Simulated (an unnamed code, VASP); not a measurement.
## InAs: VASP beside the unnamed code

Contents of POSCAR:

```
InAs
1.0
   -0.0805579514      3.0503972791      3.0503972791
    3.0503972791     -0.0805579514      3.0503972791
    3.0503972791      3.0503972791     -0.0805579514
In As
1 1
Direct
   -0.0021474167     -0.0021474167     -0.0021474167
    0.2521474167      0.2521474167      0.2521474167
```

File INCAR.step1:

```
ALGO = Normal
EDIFF = 1E-5
ENCUT = 560
GGA = PE
GGA_COMPAT = F
ISMEAR = -1
LASPH = T
LCHARG = F
LREAL = F
LWAVE = T
NBANDS = 21
NELM = 120
PREC = Accurate
SIGMA = 0.02
```

Contents of INCAR.step2:

```
ALGO = Normal
EDIFF = 1E-6
ENCUT = 560
GGA_COMPAT = F
ISIF = 2
ISMEAR = -1
ISTART = 1
LASPH = T
LCHARG = F
LMIXTAU = T
LREAL = F
LWAVE = F
METAGGA = R2SCAN
NBANDS = 21
NELM = 120
PREC = Accurate
SIGMA = 0.02
```

File KPOINTS:

```
k-points
0
Gamma
  8 8 8
```

Input for the unnamed code:

```yaml
crystal:
  lattice:
    - [-0.0805579514, 3.0503972791, 3.0503972791]
    - [3.0503972791, -0.0805579514, 3.0503972791]
    - [3.0503972791, 3.0503972791, -0.0805579514]
  atoms:
    - { symbol: In, position: [-0.0021474167, -0.0021474167, -0.0021474167] }
    - { symbol: As, position: [0.2521474167, 0.2521474167, 0.2521474167] }
kpoints:
  mp_grid: { grid: [8, 8, 8] }
  band_path:
    path:
      - [0.0, 0.0, 0.0]
      - [-0.5, -0.5, 0.0]
      - [-0.375, -0.375, 0.25]
      - [-0.375, 0.0, 0.375]
      - [0.0, 0.0, 0.5]
      - [-0.5, -0.25, 0.25]
      - [-0.026042, 0.0, 0.02474]
    npoints: 1
hamiltonian:
  xc: r2scan
scf:
  occupations: { method: fermi_dirac, width: 0.02 }
  n_extra_bands: 4
output:
  forces: true
  stress: true
  eigenvalues: true
```

Change from the starting cell: epitaxial_111 strain +2.5%.

Alike in both runs: task single point; functional r2SCAN; k mesh 8 × 8 × 8; occupations fermi-dirac, width 0.02 eV; no spin polarisation.

|  | VASP | unnamed code |
| --- | --- | --- |
| version | VASP 6.6.1 | unnamed code |
| potentials or method | VASP PAW PBE potentials, release 64 (In_d, As_d) | plane waves, PAW |
| plane-wave cutoff (eV) | 560 | 500 |
| valence electrons in the cell | 28 | 28 |

```tsv
	VASP	unnamed code	unnamed code less VASP
pressure (GPa)	-1.8	-1.8	+0.01
traceless stress, the component that is largest in VASP (GPa)	0.91	0.91	-0.005
rms of the force components (eV/Å)	0.005	0.005	0.0000
```

VASP's potentials were made for PBE, not for r2SCAN. Atom by atom the forces differ by 0.000 eV/Å (rms over components). The functional is the same, so the differences come from potentials, cutoffs and numerics.

Run times:

- unnamed code: 9.2 s of wall time on 4 threads of an Intel Xeon at 2.5 GHz (Skylake/Cascade Lake), started by `dft run input.yaml --threads 4 --pin off --max-ram 4608MiB --backend cpu --events-out ev --progress --plain --runs-dir out`.

Each time is that of a single run on a shared host, so it is rough. A run may also have computed things that aren't shown. The unnamed code was a development build.
